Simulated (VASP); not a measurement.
MgSe:

```
Mg Se
1.0
     0.00000    2.73627    2.73627
     2.73627    0.00000    2.73627
     2.73627    2.73627    0.00000
Mg Se
1 1
Direct
  0.00000 0.00000 0.00000
  0.50000 0.50000 0.50000
```

Program: VASP 6.6.1. Alike in all runs: task single point; no spin polarisation; cell as given; smearing gaussian 0.01 eV. Hardware: 1 thread of Intel(R) Xeon(R) 6975P-C (Granite Rapids), on a shared host.

Order these runs on this cell by their wall time, lowest first.
A. level PBE; potentials or basis VASP PAW PBE potentials, release 64 (Mg, Se); k mesh 8 × 8 × 8; cutoff (eV) 600
B. level LDA; potentials or basis VASP PAW LDA potentials, release 64 (Mg, Se); k mesh 4 × 4 × 4; cutoff (eV) 600
C. level r2SCAN; potentials or basis VASP PAW PBE potentials, release 64 (Mg, Se); k mesh 4 × 4 × 4; cutoff (eV) 660

B (2.5 s), A (6.5 s), C (14 s).

Caveats: some runs use coarse meshes.
